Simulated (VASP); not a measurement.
# Ti2SnTe2 (I4/mmm) in VASP: single point with PBE

Aim: the single point of Ti2SnTe2 with PBE.

Program: VASP 6.6.1. These are calculated values, not measurements. Logs are shortened: lines on timing, memory, paths and dates and some standing lists are left out, and cuts for length are marked.

**1. The cell of the first run**

Symmetry: I4/mmm, No. 139, tetragonal system. The conventional cell has a = 5.924 Å, b = 5.924 Å, c = 10.397 Å, α = 90.00°, β = 90.00°, γ = 90.00°. Within 3.4 Å of Ti (site symmetry -4m2) lie 2 Te at 2.60 Å. Within 4.0 Å of Sn (site symmetry 4/mmm) lie 4 Te at 2.96 Å and 8 Ti at 3.94 Å. Te (site symmetry mmm) has 2 Ti at 2.60 Å and 2 Sn at 2.96 Å within 3.4 Å.

The cell was generated, and may not be a known phase.

**2. Single point, PBE**

Input file INCAR:

```
ALGO     = Normal         # electronic algorithm
EDIFF    = 1E-6           # SCF threshold, eV
ENCUT    = 500            # plane-wave cutoff, eV
GGA      = PE             # functional
GGA_COMPAT= False        
ISIF     = 2              # what is computed and relaxed
ISMEAR   = 0              # smearing method
LASPH    = True           # aspherical terms in the spheres
LCHARG   = False          # write CHGCAR
LREAL    = False          # projectors in reciprocal space
LWAVE    = False          # write WAVECAR
NBANDS   = 33             # bands
NELM     = 120            # most SCF steps
PREC     = Accurate       # precision mode
SIGMA    = 0.2            # smearing width, eV
```

Input file KPOINTS:

```
k-points
0
Gamma
  4 4 4
```

Input file POSCAR:

```
Ti2SnTe2
1.0
   -2.9621272052      2.9621272052      5.1985275533
    2.9621272052     -2.9621272052      5.1985275533
    2.9621272052      2.9621272052     -5.1985275533
Ti Sn Te
2 1 2
Direct
    0.7500000000      0.2500000000      0.5000000000
    0.2500000000      0.7500000000      0.5000000000
    0.5000000000      0.5000000000      0.0000000000
    0.5000000000      0.0000000000      0.5000000000
    0.0000000000      0.5000000000      0.5000000000
```

Potentials or basis: VASP PAW PBE potentials, release 64 (Ti_sv, Sn_d, Te).

Run with:

```sh
cat potpaw_PBE.64/Ti_sv/POTCAR potpaw_PBE.64/Sn_d/POTCAR potpaw_PBE.64/Te/POTCAR > POTCAR
mpirun -np 1 vasp_std > vasp.out
```

OUTCAR:

```text
EDIFF = 1E-6
   ENCUT = 500
   GGA = PE
   ISIF = 2
   ISMEAR = 0
   LASPH = True
   LREAL = False
   NELM = 120
   PREC = Accurate

 ion  position               nearest neighbor table
   1  0.750  0.250  0.500-   4 2.60   5 2.60
   2  0.250  0.750  0.500-   4 2.60   5 2.60
   3  0.500  0.500  0.000-   4 2.96   5 2.96   4 2.96   5 2.96
   4  0.500  0.000  0.500-   1 2.60   2 2.60   3 2.96   3 2.96
   5  0.000  0.500  0.500-   1 2.60   2 2.60   3 2.96   3 2.96

  LATTYP: Found a body centered tetragonal cell.
 ALAT       =     5.9242544104
 C/A-ratio  =     1.7549980785

  Lattice vectors:

 A1 = (  -2.9621272052,   2.9621272052,   5.1985275533)
 A2 = (   2.9621272052,  -2.9621272052,   5.1985275533)
 A3 = (   2.9621272052,   2.9621272052,  -5.1985275533)

Analysis of symmetry for initial positions (statically):
=====================================================================
 Subroutine PRICEL returns:
 Original cell was already a primitive cell.

 Routine SETGRP: Setting up the symmetry group for a
 body centered tetragonal supercell.

 Subroutine GETGRP returns: Found 16 space group operations
 (whereof 16 operations were pure point group operations)
 out of a pool of 16 trial point group operations.

The static configuration has the point symmetry D_4h.

Analysis of symmetry for dynamics (positions and initial velocities):
=====================================================================
 Subroutine PRICEL returns:
 Original cell was already a primitive cell.

 Routine SETGRP: Setting up the symmetry group for a
 body centered tetragonal supercell.

 Subroutine GETGRP returns: Found 16 space group operations
 (whereof 16 operations were pure point group operations)
 out of a pool of 16 trial point group operations.

The dynamic configuration has the point symmetry D_4h.

 Subroutine INISYM returns: Found 16 space group operations
 (whereof 16 operations are pure point group operations),
 and found     1 'primitive' translations

----------------------------------------------------------------------------------------

                                     Primitive cell

  volume of cell :     182.4516

[... 78 lines left out ...]
   LSORBIT =      F    spin-orbit coupling
   LASPH  =      T    aspherical Exc in radial PAW
   ENCUT  =  500.0 eV  36.75 Ry    6.06 a.u.  12.17 12.17 12.17*2*pi/ulx,y,z
   NELM   =    120;   NELMIN=  2; NELMDL= -5     # of ELM steps
   EDIFF  = 0.1E-05   stopping-criterion for ELM
   LREAL  =      F    real-space projection
   EDIFFG = 0.1E-04   stopping-criterion for IOM
   NSW    =      0    number of steps for IOM
   IBRION =     -1    ionic relax: 0-MD 1-quasi-New 2-CG
   NFREE  =      0    steps in history (QN), initial steepest desc. (CG)
   ISIF   =      2    stress and relaxation
   ISYM   =      2    0-nonsym 1-usesym 2-fastsym
   POTIM  = 0.5000    time-step for ionic-motion
   TEBEG  =    0.0;   TEEND  =   0.0 temperature during run
   PSTRESS=    0.0 pullay stress
   NELECT =      50.0000    total number of electrons
   NUPDOWN=      -1.0000    fix difference up-down
   EMIN   =  10.00;   EMAX   =-10.00  energy-range for DOS
   EFERMI =   0.00;   METHOD = LEGACY
   ISMEAR =     0;   SIGMA  =   0.20  broadening in eV -4-tet -1-fermi 0-gaus
   EFERMI_NEDOS =   21; number of points for ismear=-14 and -15
   IALGO  =     38    algorithm
   IMIX   =      4    mixing-type and parameters
     AMIX     =   0.40;   BMIX     =  1.00
     AMIX_MAG =   1.60;   BMIX_MAG =  1.00
  volume/ion in A,a.u.               =      36.49       246.25
  Fermi-wavevector in a.u.,A,eV,Ry     =   1.063365  2.009468 15.384713  1.130745
  Thomas-Fermi vector in A             =   2.198847
   LORBIT       =      0    0 simple, 1 ext, 2 COOP (PROOUT), +10 PAW based schemes
   GGA     = PE    functional components
   LHFCALC =     F    Hartree Fock is set to
   AEXX    =    0.0000 exact exchange contribution
   IVDW    =     0    specifies the selected vdW correction
   LEPSILON=     F    determine dielectric tensor
   LRPA    =     F    only Hartree local field effects (RPA)
 non-spin polarized calculation
 Gauss-broadening in eV      SIGMA  =   0.20
  energy-cutoff  :      500.00
  volume of cell :      182.45
 maximum number of plane-waves:      4652
 NGX is ok and might be reduce to    50

 number of electron      50.0000009 magnetization

 Free energy of the ion-electron system (eV)
  ---------------------------------------------------
  ext. energy  EPLUGINS =         0.00000000
  ---------------------------------------------------
  free energy    TOTEN  =       -22.20061143 eV

  energy without entropy =      -21.98129920  energy(sigma->0) =      -22.09095531

 E-fermi :   4.1620     XC(G=0):  -8.3685

 val. band max:        4.1595782932   @ k =   0.5000   0.5000  -0.0000
 cond. band min:       4.1623951606   @ k =  -0.2500   0.2500   0.2500
 fundamental gap:      0.0028168674
 Fermi energy:         4.1619657340

 k-point     1 :       0.0000    0.0000    0.0000
  band No.  band energies     occupation
      1     -53.5084      2.00000
      2     -53.5083      2.00000
      3     -29.8566      2.00000
      4     -29.8566      2.00000
      5     -29.8520      2.00000
      6     -29.8520      2.00000
[... 457 lines left out ...]
     32       5.5990      0.00000
     33       6.5216      0.00000

------------------------ aborting loop because EDIFF is reached ----------------------------------------

  FORCE on cell =-STRESS in cart. coord.  units (eV):
  Direction    XX          YY          ZZ          XY          YZ          ZX
  --------------------------------------------------------------------------------------
  -------------------------------------------------------------------------------------
  Total        0.2736030      0.2736030      0.4460656      0.0000000     -0.0000000      0.0000000
  in kB        2.4026125      2.4026125      3.9170718      0.0000000     -0.0000000      0.0000000
  external PRESSURE =       2.9074323 kB  Pullay stress =       0.0000000 kB

 VOLUME and BASIS-vectors are now :
 -----------------------------------------------------------------------------
  energy-cutoff  :      500.00
  volume of cell :      182.45
      direct lattice vectors                 reciprocal lattice vectors
    -2.962127205  2.962127205  5.198527553     0.000000000  0.168797612  0.096181081
     2.962127205 -2.962127205  5.198527553     0.168797612  0.000000000  0.096181081
     2.962127205  2.962127205 -5.198527553     0.168797612  0.168797612  0.000000000

 POSITION                                       TOTAL-FORCE (eV/Angst)
 -----------------------------------------------------------------------------------
      0.00000      2.96213      2.59926         0.000000     -0.000000     -0.000000
      2.96213      0.00000      2.59926        -0.000000      0.000000      0.000000
      0.00000      0.00000      5.19853        -0.000000     -0.000000     -0.000000
      0.00000      2.96213      0.00000        -0.000000     -0.000000     -0.000000
      2.96213      0.00000      0.00000        -0.000000     -0.000000     -0.000000
 -----------------------------------------------------------------------------------
    total drift:                               -0.000000      0.000000     -0.000000

  FREE ENERGIE OF THE ION-ELECTRON SYSTEM (eV)
  ---------------------------------------------------
  free  energy   TOTEN  =       -22.2006114268 eV

  energy  without entropy=      -21.9812992023  energy(sigma->0) =      -22.09095531
```

OSZICAR:

```text
N       E                     dE             d eps       ncg     rms          rms(c)
DAV:   1     0.503204294996E+03    0.50320E+03   -0.23430E+04   906   0.154E+03
DAV:   2     0.466225337967E+02   -0.45658E+03   -0.44442E+03   858   0.438E+02
DAV:   3    -0.191657640516E+02   -0.65788E+02   -0.64087E+02  1319   0.154E+02
DAV:   4    -0.258716142972E+02   -0.67059E+01   -0.65751E+01  1403   0.398E+01
DAV:   5    -0.264112778223E+02   -0.53966E+00   -0.53859E+00  1260   0.808E+00    0.149E+01
DAV:   6    -0.268456945034E+02   -0.43442E+00   -0.70774E+01  1196   0.351E+01    0.185E+01
DAV:   7    -0.224128160638E+02    0.44329E+01   -0.38183E+01  1141   0.303E+01    0.607E+00
DAV:   8    -0.222203606233E+02    0.19246E+00   -0.25238E+00  1065   0.696E+00    0.200E+00
DAV:   9    -0.222002565976E+02    0.20104E-01   -0.46834E-01  1256   0.277E+00    0.121E+00
DAV:  10    -0.221987789495E+02    0.14776E-02   -0.51364E-02  1146   0.144E+00    0.347E-01
DAV:  11    -0.222002898855E+02   -0.15109E-02   -0.36812E-03  1257   0.352E-01    0.165E-01
DAV:  12    -0.222006015262E+02   -0.31164E-03   -0.55849E-04  1163   0.126E-01    0.575E-02
DAV:  13    -0.222006056579E+02   -0.41316E-05   -0.18523E-04  1323   0.850E-02    0.307E-02
DAV:  14    -0.222006135621E+02   -0.79042E-05   -0.32838E-05  1257   0.298E-02    0.244E-02
DAV:  15    -0.222006107759E+02    0.27861E-05   -0.12930E-05  1012   0.213E-02    0.923E-03
DAV:  16    -0.222006114268E+02   -0.65087E-06   -0.11937E-06   669   0.525E-03
   1 F= -.22200611E+02 E0= -.22090955E+02  d E =-.219312E+00
```

Wall time 2 min (1 thread of Intel Xeon 8481C, shared host); peak memory 0.38 GiB.

Results:

| Item | Value |
| --- | --- |
| Free energy | -22.2006 eV |
| Pressure | 0.3 GPa |
| Band gap on the k mesh | zero (bands 25 and 26 overlap by 0.19 eV) |

Caveat: spin-orbit coupling is left out, which moves the levels of the heavy elements.
